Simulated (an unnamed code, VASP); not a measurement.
**Si2As2O: VASP beside the unnamed code**

```
CELL_PARAMETERS angstrom
-2.00380 2.00380 4.88103
2.00380 -2.00380 4.88103
2.00380 2.00380 -4.88103
ATOMIC_POSITIONS crystal
Si 0.25000 0.75000 0.50000
Si 0.75000 0.25000 0.50000
As 0.38016 0.38016 0.00000
As 0.61984 0.61984 0.00000
O 0.00000 0.00000 0.00000
```

Change from the starting cell: species swapped into the PrAs2Pd2 type (I4/mmm, No. 139).

Alike in both runs: task single point; functional PBE; k mesh 6 × 6 × 6; occupations gaussian, width 0.1 eV; no spin polarisation.

```csv
,VASP,unnamed code
version,VASP 6.6.1,unnamed code
potentials or method,"VASP PAW PBE potentials, release 64 (Si, As, O)","scalar-relativistic, plane waves, PAW"
plane-wave cutoff (eV),520,420
valence electrons in the cell,24,44
```

VASP gave:

- gap on the k mesh at the Fermi level (eV): none
- pressure (GPa): 14.2
- traceless stress, the component that is largest in VASP (GPa): 3.66
- rms of the force components (eV/Å): 0.337

Estimate the unnamed code's values.

gap on the k mesh at the Fermi level (eV): none; pressure (GPa): 13.8; traceless stress, the component that is largest in VASP (GPa): 3.63; rms of the force components (eV/Å): 0.342.

Atom by atom the forces differ by 0.005 eV/Å (rms over components). A gap of «none» marks a metal or a gap that the smearing closes. With one functional, cell and mesh, what is left measures potentials, basis and numerics. VASP's potentials hold 24 valence electrons a cell and the unnamed code's 44, so a difference there can come from the potentials and not from the codes.

The k mesh is coarse, so the values compare programs but aren't converged.

Time and hardware:

|  | VASP | unnamed code |
| --- | --- | --- |
| wall time | not given | 8.1 s |
| run on | 1 core | 1 thread |
| processor | Intel Xeon 6975P-C (Granite Rapids) | Intel Xeon at 2.5 GHz (Skylake/Cascade Lake) |
| launch command | `mpirun -np 1 vasp_std > vasp.out` | `dft run input.yaml --threads 1 --pin off --max-ram 2560MiB --backend cpu --events-out ev --progress --plain --runs-dir out` |

Each time is that of a single run on a host shared with other jobs, which can slow it. A run may also have computed things that aren't shown. The unnamed code was a development build.
